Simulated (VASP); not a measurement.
# CO2 (Pa-3) in VASP: a series of runs

The runs below take CO2 through single point, relaxation of cell and atoms, with PBEsol.

Program: VASP 6.6.1. These are calculated values, not measurements. Logs are shortened: lines on timing, memory, paths and dates and some standing lists are left out, and cuts for length are marked.

### 1 The cell of the first run

Symmetry: Pa-3, No. 205, cubic system. Conventional cell: a = 5.104 Å, b = 5.104 Å, c = 5.104 Å, α = 90.00°, β = 90.00°, γ = 90.00°. Within 1.6 Å of C (site symmetry -3) lie 2 O at 1.16 Å. Within 1.6 Å of O (site symmetry 3) lie 1 C at 1.16 Å.

### 2 Single point, PBEsol

The input, INCAR:

```
PREC = Accurate ; ENCUT = 520
EDIFF = 1E-6 ; ISMEAR = 0
SIGMA = 0.1 ; LREAL = F
LASPH = T ; NELM = 100
ALGO = Normal ; ISIF = 2
LWAVE = F ; LCHARG = F
GGA = PS ; NBANDS = 44
```

The input, KPOINTS:

```
Automatic mesh
0
Gamma
  4 4 4
```

The input, POSCAR:

```
CO2
1.0
    5.1038401748      0.0000000000      0.0000000000
    0.0000000000      5.1038401748      0.0000000000
    0.0000000000      0.0000000000      5.1038401748
C O
4 8
Direct
    0.0000000000      0.0000000000      0.0000000000
    0.5000000000      0.0000000000      0.5000000000
    0.5000000000      0.5000000000      0.0000000000
    0.0000000000      0.5000000000      0.5000000000
    0.1315935471      0.1315935471      0.1315935471
    0.3684064529      0.8684064529      0.6315935471
    0.6315935471      0.3684064529      0.8684064529
    0.8684064529      0.6315935471      0.3684064529
    0.8684064529      0.8684064529      0.8684064529
    0.6315935471      0.1315935471      0.3684064529
    0.3684064529      0.6315935471      0.1315935471
    0.1315935471      0.3684064529      0.6315935471
```

Potentials or basis: VASP PAW PBE potentials, release 64 (C, O).

Launch:

```sh
$ cat potpaw_PBE.64/C/POTCAR potpaw_PBE.64/O/POTCAR > POTCAR
$ mpirun -np 1 vasp_std > vasp.out
```

OUTCAR:

```text
PREC = Accurate
   ENCUT = 520
   EDIFF = 1E-6
   ISMEAR = 0
   LREAL = F
   LASPH = T
   NELM = 100
   ISIF = 2
   GGA = PS

 ion  position               nearest neighbor table
   1  0.000  0.000  0.000-   5 1.16   9 1.16
   2  0.500  0.000  0.500-   6 1.16  10 1.16
   3  0.500  0.500  0.000-   7 1.16  11 1.16
   4  0.000  0.500  0.500-   8 1.16  12 1.16
   5  0.132  0.132  0.132-   1 1.16
   6  0.368  0.868  0.632-   2 1.16
   7  0.632  0.368  0.868-   3 1.16
   8  0.868  0.632  0.368-   4 1.16
   9  0.868  0.868  0.868-   1 1.16
  10  0.632  0.132  0.368-   2 1.16
  11  0.368  0.632  0.132-   3 1.16
  12  0.132  0.368  0.632-   4 1.16

  LATTYP: Found a simple cubic cell.
 ALAT       =     5.1038401748

  Lattice vectors:

 A1 = (   5.1038401748,   0.0000000000,   0.0000000000)
 A2 = (   0.0000000000,   5.1038401748,   0.0000000000)
 A3 = (   0.0000000000,   0.0000000000,   5.1038401748)

Analysis of symmetry for initial positions (statically):
=====================================================================
 Subroutine PRICEL returns:
 Original cell was already a primitive cell.

 Routine SETGRP: Setting up the symmetry group for a
 simple cubic supercell.

 Subroutine GETGRP returns: Found 24 space group operations
 (whereof  6 operations were pure point group operations)
 out of a pool of 48 trial point group operations.

The static configuration has the point symmetry S_6 .
 The point group associated with its full space group is T_h .

Analysis of symmetry for dynamics (positions and initial velocities):
=====================================================================
 Subroutine PRICEL returns:
 Original cell was already a primitive cell.

 Routine SETGRP: Setting up the symmetry group for a
 simple cubic supercell.

 Subroutine GETGRP returns: Found 24 space group operations
 (whereof  6 operations were pure point group operations)
 out of a pool of 48 trial point group operations.

The dynamic configuration has the point symmetry S_6 .
 The point group associated with its full space group is T_h .

 Subroutine INISYM returns: Found 24 space group operations
 (whereof  6 operations are pure point group operations),
 and found     1 'primitive' translations

----------------------------------------------------------------------------------------

                                     Primitive cell

  volume of cell :     132.9509

  direct lattice vectors                    reciprocal lattice vectors
     5.103840175  0.000000000  0.000000000     0.195930900  0.000000000  0.000000000
     0.000000000  5.103840175  0.000000000     0.000000000  0.195930900  0.000000000
     0.000000000  0.000000000  5.103840175     0.000000000  0.000000000  0.195930900

  length of vectors
     5.103840175  5.103840175  5.103840175     0.195930900  0.195930900  0.195930900

  position of ions in fractional coordinates (direct lattice)
     0.000000000  0.000000000  0.000000000
     0.500000000  0.000000000  0.500000000
     0.500000000  0.500000000  0.000000000
     0.000000000  0.500000000  0.500000000
     0.131593547  0.131593547  0.131593547
     0.368406453  0.868406453  0.631593547
     0.631593547  0.368406453  0.868406453
     0.868406453  0.631593547  0.368406453
     0.868406453  0.868406453  0.868406453
     0.631593547  0.131593547  0.368406453
     0.368406453  0.631593547  0.131593547
     0.131593547  0.368406453  0.631593547

  ion indices of the primitive-cell ions
   primitive index   ion index
                 1           1
                 2           2
                 3           3
                 4           4
                 5           5
                 6           6
                 7           7
                 8           8
                 9           9
                10          10
                11          11
                12          12

----------------------------------------------------------------------------------------

 KPOINTS: Automatic mesh

Automatic generation of k-mesh.
 Grid dimensions read from file:
 generate k-points for:    4    4    4

 Generating k-lattice:

  Cartesian coordinates                     Fractional coordinates (reciprocal lattice)
     0.048982725  0.000000000  0.000000000     0.250000000  0.000000000  0.000000000
     0.000000000  0.048982725  0.000000000     0.000000000  0.250000000  0.000000000
     0.000000000  0.000000000  0.048982725     0.000000000  0.000000000  0.250000000

  Length of vectors
     0.048982725  0.048982725  0.048982725

  Shift w.r.t. Gamma in fractional coordinates (k-lattice)
     0.000000000  0.000000000  0.000000000

 Subroutine IBZKPT returns following result:
 ===========================================

 Found     11 irreducible k-points:

 Following reciprocal coordinates:
            Coordinates               Weight
  0.000000  0.000000  0.000000      1.000000
  0.250000  0.000000  0.000000      6.000000
  0.500000  0.000000  0.000000      3.000000
  0.250000  0.250000  0.000000     12.000000
  0.500000  0.250000  0.000000      6.000000
 -0.250000  0.500000  0.000000      6.000000
  0.500000  0.500000  0.000000      3.000000
  0.250000  0.250000  0.250000      8.000000
  0.500000  0.250000  0.250000     12.000000
  0.500000  0.500000  0.250000      6.000000
  0.500000  0.500000  0.500000      1.000000
   k-points           NKPTS =     11   k-points in BZ     NKDIM =     11   number of bands    NBANDS=     44
   number of dos      NEDOS =    301   number of ions     NIONS =     12
   total plane-waves  NPLWV =  64000
   dimension x,y,z NGX =    40 NGY =   40 NGZ =   40
   dimension x,y,z NGXF=    80 NGYF=   80 NGZF=   80
   ions per type =               4   8
   NGX,Y,Z   is equivalent  to a cutoff of  13.03, 13.03, 13.03 a.u.
   NGXF,Y,Z  is equivalent  to a cutoff of  26.06, 26.06, 26.06 a.u.
 SYSTEM =  unknown system
   PREC   = accura    normal or accurate (medium, high low for compatibility)
   ISTART =      0    job   : 0-new  1-cont  2-samecut
   ICHARG =      2    charge: 1-file 2-atom 10-const
   ISPIN  =      1    spin polarized calculation?
   LNONCOLLINEAR =      F non collinear calculations
   LSORBIT =      F    spin-orbit coupling
   LASPH  =      T    aspherical Exc in radial PAW
   ENCUT  =  520.0 eV  38.22 Ry    6.18 a.u.   9.49  9.49  9.49*2*pi/ulx,y,z
   NELM   =    100;   NELMIN=  2; NELMDL= -5     # of ELM steps
   EDIFF  = 0.1E-05   stopping-criterion for ELM
   LREAL  =      F    real-space projection
   EDIFFG = 0.1E-04   stopping-criterion for IOM
   NSW    =      0    number of steps for IOM
   IBRION =     -1    ionic relax: 0-MD 1-quasi-New 2-CG
   NFREE  =      0    steps in history (QN), initial steepest desc. (CG)
   ISIF   =      2    stress and relaxation
   ISYM   =      2    0-nonsym 1-usesym 2-fastsym
   POTIM  = 0.5000    time-step for ionic-motion
   TEBEG  =    0.0;   TEEND  =   0.0 temperature during run
   PSTRESS=    0.0 pullay stress
   NELECT =      64.0000    total number of electrons
   NUPDOWN=      -1.0000    fix difference up-down
   EMIN   =  10.00;   EMAX   =-10.00  energy-range for DOS
   EFERMI =   0.00;   METHOD = LEGACY
   ISMEAR =     0;   SIGMA  =   0.10  broadening in eV -4-tet -1-fermi 0-gaus
   EFERMI_NEDOS =   21; number of points for ismear=-14 and -15
   IALGO  =     38    algorithm
   IMIX   =      4    mixing-type and parameters
     AMIX     =   0.40;   BMIX     =  1.00
     AMIX_MAG =   1.60;   BMIX_MAG =  1.00
  volume/ion in A,a.u.               =      11.08        74.77
  Fermi-wavevector in a.u.,A,eV,Ry     =   1.283033  2.424580 22.397545  1.646173
  Thomas-Fermi vector in A             =   2.415309
   LORBIT       =      0    0 simple, 1 ext, 2 COOP (PROOUT), +10 PAW based schemes
   GGA     = PS    functional components
   LHFCALC =     F    Hartree Fock is set to
   AEXX    =    0.0000 exact exchange contribution
   IVDW    =     0    specifies the selected vdW correction
   LEPSILON=     F    determine dielectric tensor
   LRPA    =     F    only Hartree local field effects (RPA)
 non-spin polarized calculation
 Gauss-broadening in eV      SIGMA  =   0.10
  energy-cutoff  :      520.00
  volume of cell :      132.95
 maximum number of plane-waves:      3695
 NGX is ok and might be reduce to    40

 number of electron      63.9999933 magnetization

 Free energy of the ion-electron system (eV)
  ---------------------------------------------------
  ext. energy  EPLUGINS =         0.00000000
  ---------------------------------------------------
  free energy    TOTEN  =       -94.66948258 eV

  energy without entropy =      -94.66948258  energy(sigma->0) =      -94.66948258

 E-fermi :  -1.2829     XC(G=0):  -9.5212

 val. band max:       -1.7122861080   @ k =   0.0000   0.0000   0.0000
 cond. band min:       5.3623880551   @ k =   0.0000   0.0000   0.0000
 fundamental gap:      7.0746741631
 Fermi energy:        -1.2829209790

 k-point     1 :       0.0000    0.0000    0.0000
  band No.  band energies     occupation
      1     -22.8487      2.00000
      2     -22.2767      2.00000
      3     -22.2767      2.00000
      4     -22.2767      2.00000
      5     -21.4728      2.00000
      6     -21.4728      2.00000
[... 36 lines left out ...]
     43       9.8663      0.00000
     44       9.8663      0.00000

 k-point     2 :       0.2500    0.0000    0.0000
  band No.  band energies     occupation
      1     -22.7765      2.00000
      2     -22.3770      2.00000
      3     -22.2758      2.00000
      4     -22.2758      2.00000
      5     -21.4626      2.00000
      6     -21.4574      2.00000
[... 415 lines left out ...]
 k-point    11 :       0.5000    0.5000    0.5000
  band No.  band energies     occupation
      1     -22.4195      2.00000
      2     -22.4195      2.00000
      3     -22.4195      2.00000
      4     -22.4195      2.00000
      5     -21.4394      2.00000
      6     -21.4394      2.00000
[... 36 lines left out ...]
     43       8.5291      0.00000
     44       8.5291      0.00000

------------------------ aborting loop because EDIFF is reached ----------------------------------------

  FORCE on cell =-STRESS in cart. coord.  units (eV):
  Direction    XX          YY          ZZ          XY          YZ          ZX
  --------------------------------------------------------------------------------------
  -------------------------------------------------------------------------------------
  Total        6.7283853      6.7283853      6.7283853     -0.0000000      0.0000000      0.0000000
  in kB       81.0830795     81.0830795     81.0830795     -0.0000000      0.0000000      0.0000000
  external PRESSURE =      81.0830795 kB  Pullay stress =       0.0000000 kB

 VOLUME and BASIS-vectors are now :
 -----------------------------------------------------------------------------
  energy-cutoff  :      520.00
  volume of cell :      132.95
      direct lattice vectors                 reciprocal lattice vectors
     5.103840175  0.000000000  0.000000000     0.195930900  0.000000000  0.000000000
     0.000000000  5.103840175  0.000000000     0.000000000  0.195930900  0.000000000
     0.000000000  0.000000000  5.103840175     0.000000000  0.000000000  0.195930900

 POSITION                                       TOTAL-FORCE (eV/Angst)
 -----------------------------------------------------------------------------------
      0.00000      0.00000      0.00000         0.000000     -0.000000      0.000000
      2.55192      0.00000      2.55192         0.000000     -0.000000      0.000000
      2.55192      2.55192      0.00000         0.000000     -0.000000      0.000000
      0.00000      2.55192      2.55192         0.000000     -0.000000      0.000000
      0.67163      0.67163      0.67163         0.417477      0.417477      0.417477
      1.88029      4.43221      3.22355        -0.417477     -0.417477      0.417477
      3.22355      1.88029      4.43221         0.417477     -0.417477     -0.417477
      4.43221      3.22355      1.88029        -0.417477      0.417477     -0.417477
      4.43221      4.43221      4.43221        -0.417477     -0.417477     -0.417477
      3.22355      0.67163      1.88029         0.417477      0.417477     -0.417477
      1.88029      3.22355      0.67163        -0.417477      0.417477      0.417477
      0.67163      1.88029      3.22355         0.417477     -0.417477      0.417477
 -----------------------------------------------------------------------------------
    total drift:                                0.000000     -0.000000      0.000000

  FREE ENERGIE OF THE ION-ELECTRON SYSTEM (eV)
  ---------------------------------------------------
  free  energy   TOTEN  =       -94.6694825767 eV

  energy  without entropy=      -94.6694825767  energy(sigma->0) =      -94.66948258
```

Wall time 2 min (1 thread of Oxide Virtual Turin-like, shared host); peak memory 0.21 GiB.

Results:

- Free energy: -94.6695 eV
- Pressure: 8.1 GPa
- Largest force: 0.723 eV/Å
- Band gap on the k mesh: 7.07 eV

Forces in eV/Å, atoms in the order of the input:
```
C    0.000  0.000  0.000
C    0.000  0.000  0.000
C    0.000  0.000  0.000
C    0.000  0.000  0.000
O    0.417  0.417  0.417
O   -0.417 -0.417  0.417
O    0.417 -0.417 -0.417
O   -0.417  0.417 -0.417
O   -0.417 -0.417 -0.417
O    0.417  0.417 -0.417
O   -0.417  0.417  0.417
O    0.417 -0.417  0.417
```

Levels at points of the mesh, in eV from the valence-band top:
| k point | band 29 | band 30 | band 31 | band 32 | band 33 | band 34 | band 35 | band 36 |
| --- | --- | --- | --- | --- | --- | --- | --- | --- |
| (0.00, 0.00, 0.00) | -0.38 | -0.38 | 0.00 | 0.00 | 7.07 | 7.61 | 7.61 | 7.61 |
| (0.50, 0.00, 0.00) | -0.56 | -0.56 | -0.11 | -0.11 | 7.53 | 7.53 | 7.93 | 7.93 |
| (0.50, 0.50, 0.00) | -0.48 | -0.48 | -0.48 | -0.48 | 7.54 | 7.54 | 7.54 | 7.54 |
| (0.50, 0.50, 0.50) | -0.60 | -0.60 | -0.60 | -0.60 | 7.49 | 7.49 | 7.49 | 7.49 |

Caveat: the cell stands under pressure; this functional lacks dispersion, which holds the molecules together, so the pressure and a relaxed volume are unreliable; the PAW data sets were made with another functional, which shifts forces and pressure a little. A k mesh can miss the band edges.

[end of part 1 of 3]
